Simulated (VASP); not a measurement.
# Rh (I4/mmm) in VASP: single point with LDA

Aim: the single point of Rh with LDA.

Program: VASP 6.6.1. These are calculated values, not measurements. Logs are shortened: lines on timing, memory, paths and dates and some standing lists are left out, and cuts for length are marked.

## 1. The cell of the first run

It takes space group I4/mmm (No. 139, tetragonal). The conventional cell has a = 2.396 Å, b = 2.396 Å, c = 4.791 Å, α = 90.00°, β = 90.00°, γ = 90.00°. Rh (site symmetry 4/mmm) has 12 Rh at 2.40 to 2.93 Å within 3.2 Å.

## 2. Single point, LDA

Contents of INCAR:

```
  PREC = Accurate
  ENCUT = 500
  EDIFF = 1E-6
  ISMEAR = -1
  SIGMA = 0.15
  LREAL = False
  LASPH = True
  NELM = 120
  ALGO = Normal
  ISIF = 2
  LWAVE = False
  LCHARG = True
  GGA = CA
  LELF = True
  LVHAR = True
  NBANDS = 14
  GGA_COMPAT = False
```

Contents of KPOINTS:

```
Automatic mesh
0
Gamma
  24 24 24
```

Contents of POSCAR:

```
Rh
1.0
    0.0000000000      1.6941737416      2.3955616707
    1.6941737416      0.0000000000      2.3955616707
    1.6941737416      1.6941737416      0.0000000000
Rh
1
Direct
    0.0000000000      0.0000000000      0.0000000000
```

Potentials or basis: VASP PAW LDA potentials, release 64 (Rh_pv).

The run is started by

```console
$ cat potpaw_LDA.64/Rh_pv/POTCAR > POTCAR
$ mpirun -np 1 vasp_std > vasp.out
```

OUTCAR:

```text
PREC = Accurate
   ENCUT = 500
   EDIFF = 1E-6
   ISMEAR = -1
   LREAL = False
   LASPH = True
   NELM = 120
   ISIF = 2
   GGA = CA

 ion  position               nearest neighbor table
   1  0.000  0.000  0.000-

  LATTYP: Found a body centered tetragonal cell.
 ALAT       =     2.3959234824
 C/A-ratio  =     1.9996979773

  Lattice vectors:

 A1 = (  -1.6941737416,   0.0000000000,   2.3955616707)
 A2 = (   1.6941737416,   0.0000000000,   2.3955616707)
 A3 = (   0.0000000000,   1.6941737416,  -2.3955616707)

Analysis of symmetry for initial positions (statically):
=====================================================================
 Subroutine PRICEL returns:
 Original cell was already a primitive cell.

 Routine SETGRP: Setting up the symmetry group for a
 body centered tetragonal supercell.

 Subroutine GETGRP returns: Found 16 space group operations
 (whereof 16 operations were pure point group operations)
 out of a pool of 16 trial point group operations.

The static configuration has the point symmetry D_4h.

Analysis of symmetry for dynamics (positions and initial velocities):
=====================================================================
 Subroutine PRICEL returns:
 Original cell was already a primitive cell.

 Routine SETGRP: Setting up the symmetry group for a
 body centered tetragonal supercell.

 Subroutine GETGRP returns: Found 16 space group operations
 (whereof 16 operations were pure point group operations)
 out of a pool of 16 trial point group operations.

The dynamic configuration has the point symmetry D_4h.

 Subroutine INISYM returns: Found 16 space group operations
 (whereof 16 operations are pure point group operations),
 and found     1 'primitive' translations

----------------------------------------------------------------------------------------

                                     Primitive cell

  volume of cell :      13.7516

  direct lattice vectors                    reciprocal lattice vectors
     0.000000000  1.694173742  2.395561671    -0.295129117  0.295129117  0.208719319
     1.694173742  0.000000000  2.395561671     0.295129117 -0.295129117  0.208719319
     1.694173742  1.694173742  0.000000000     0.295129117  0.295129117 -0.208719319

  length of vectors
     2.934099587  2.934099587  2.395923482     0.466654203  0.466654203  0.466654203

  position of ions in fractional coordinates (direct lattice)
     0.000000000  0.000000000  0.000000000

  ion indices of the primitive-cell ions
[... 82 lines left out ...]
   POTIM  = 0.5000    time-step for ionic-motion
   TEBEG  =    0.0;   TEEND  =   0.0 temperature during run
   PSTRESS=    0.0 pullay stress
   NELECT =      15.0000    total number of electrons
   NUPDOWN=      -1.0000    fix difference up-down
   EMIN   =  10.00;   EMAX   =-10.00  energy-range for DOS
   EFERMI =   0.00;   METHOD = LEGACY
   ISMEAR =    -1;   SIGMA  =   0.15  broadening in eV -4-tet -1-fermi 0-gaus
   EFERMI_NEDOS =   21; number of points for ismear=-14 and -15
   IALGO  =     38    algorithm
   IMIX   =      4    mixing-type and parameters
     AMIX     =   0.40;   BMIX     =  1.00
     AMIX_MAG =   1.60;   BMIX_MAG =  1.00
  volume/ion in A,a.u.               =      13.75        92.80
  Fermi-wavevector in a.u.,A,eV,Ry     =   1.685211  3.184586 38.639656  2.839935
  Thomas-Fermi vector in A             =   2.768095
   LORBIT       =      0    0 simple, 1 ext, 2 COOP (PROOUT), +10 PAW based schemes
   GGA     = CA    functional components
   LHFCALC =     F    Hartree Fock is set to
   AEXX    =    0.0000 exact exchange contribution
   IVDW    =     0    specifies the selected vdW correction
   LEPSILON=     F    determine dielectric tensor
   LRPA    =     F    only Hartree local field effects (RPA)
 non-spin polarized calculation
  energy-cutoff  :      500.00
  volume of cell :       13.75
 maximum number of plane-waves:       364
 NGX is ok and might be reduce to    24

 number of electron      14.9999998 magnetization

 Free energy of the ion-electron system (eV)
  ---------------------------------------------------
  ext. energy  EPLUGINS =         0.00000000
  ---------------------------------------------------
  free energy    TOTEN  =        -7.99441902 eV

  energy without entropy =       -7.87638707  energy(sigma->0) =       -7.93540305

 E-fermi :  11.7182     XC(G=0): -14.2853

 val. band max:       11.7179118173   @ k =  -0.2917   0.4167   0.1667
 cond. band min:      11.7213348663   @ k =  -0.2917   0.5000   0.2083
 fundamental gap:      0.0034230490
 Fermi energy:        11.7182292574

 k-point     1 :       0.0000    0.0000    0.0000
  band No.  band energies     occupation
      1     -34.3867      2.00000
      2     -34.2128      2.00000
      3     -34.2128      2.00000
      4       3.7656      2.00000
      5       6.0832      2.00000
      6       7.9246      2.00000
      7      10.6055      1.99880
      8      10.6055      1.99880
      9      12.8011      0.00146
     10      27.3762      0.00000
     11      29.5376      0.00000
     12      32.3995      0.00000
     13      36.3120      0.00000
     14      36.3120      0.00000
[... 377 lines left out ...]
      1     -35.3668      2.00000
      2     -34.4498      2.00000
      3     -34.1432      2.00000
      4       5.7394      2.00000
      5       6.9633      2.00000
      6      10.2513      1.99989
      7      11.9382      0.37502
      8      12.1197      0.12875
      9      12.4718      0.01307
     10      21.8376      0.00000
     11      24.9281      0.00000
     12      32.3992      0.00000
     13      33.8535      0.00000
     14      36.0999      0.00000

 [... further k-points ...]

------------------------ aborting loop because EDIFF is reached ----------------------------------------

  FORCE on cell =-STRESS in cart. coord.  units (eV):
  Direction    XX          YY          ZZ          XY          YZ          ZX
  --------------------------------------------------------------------------------------
  -------------------------------------------------------------------------------------
  Total        3.1394107      3.1394107     -2.7535145      0.0000000      0.0000000     -0.0000000
  in kB      365.7678003    365.7678003   -320.8076454      0.0000000      0.0000000     -0.0000000
  external PRESSURE =     136.9093184 kB  Pullay stress =       0.0000000 kB

 VOLUME and BASIS-vectors are now :
 -----------------------------------------------------------------------------
  energy-cutoff  :      500.00
  volume of cell :       13.75
      direct lattice vectors                 reciprocal lattice vectors
     0.000000000  1.694173742  2.395561671    -0.295129117  0.295129117  0.208719319
     1.694173742  0.000000000  2.395561671     0.295129117 -0.295129117  0.208719319
     1.694173742  1.694173742  0.000000000     0.295129117  0.295129117 -0.208719319

 POSITION                                       TOTAL-FORCE (eV/Angst)
 -----------------------------------------------------------------------------------
      0.00000      0.00000      0.00000         0.000000      0.000000      0.000000
 -----------------------------------------------------------------------------------
    total drift:                               -0.000000      0.000000     -0.000000

  FREE ENERGIE OF THE ION-ELECTRON SYSTEM (eV)
  ---------------------------------------------------
  free  energy   TOTEN  =        -7.9944190246 eV

  energy  without entropy=       -7.8763870702  energy(sigma->0) =       -7.93540305
```

OSZICAR:

```text
N       E                     dE             d eps       ncg     rms          rms(c)
DAV:   1     0.118287340855E+03    0.11829E+03   -0.85516E+03 29920   0.112E+03
DAV:   2    -0.681479941677E+01   -0.12510E+03   -0.11932E+03 32890   0.337E+02
DAV:   3    -0.838816111179E+01   -0.15734E+01   -0.15703E+01 36292   0.418E+01
DAV:   4    -0.839421802421E+01   -0.60569E-02   -0.60565E-02 34024   0.265E+00
DAV:   5    -0.839427247887E+01   -0.54455E-04   -0.54454E-04 35878   0.222E-01    0.121E+01
DAV:   6    -0.801621351976E+01    0.37806E+00   -0.62576E-01 31234   0.107E+01    0.508E+00
DAV:   7    -0.799835110416E+01    0.17862E-01   -0.12241E-02 34738   0.131E+00    0.231E+00
DAV:   8    -0.799446854423E+01    0.38826E-02   -0.33735E-03 32056   0.807E-01    0.134E-01
DAV:   9    -0.799441504133E+01    0.53503E-04   -0.70342E-05 32320   0.115E-01    0.432E-02
DAV:  10    -0.799441934533E+01   -0.43040E-05   -0.31669E-06 35776   0.229E-02    0.768E-03
DAV:  11    -0.799441902463E+01    0.32070E-06   -0.22171E-07 15980   0.584E-03
   1 F= -.79944190E+01 E0= -.79354030E+01  d E =-.118032E+00
```

Run time: 1.7 min. Hardware: 1 thread of Intel Xeon 8481C, shared host; peak memory 0.28 GiB.

What came out:

```yaml
Free_energy: -7.9944 eV
Pressure: 13.7 GPa
Band_gap_on_the_k_mesh: zero (an odd number of electrons rules out a gap without spin polarisation)
```

Stress tensor (GPa, compression positive):
```
 36.58   0.00   0.00
  0.00  36.58   0.00
  0.00   0.00 -32.08
```

Caveat: the stress differs along the axes, from -32 to 37 GPa.
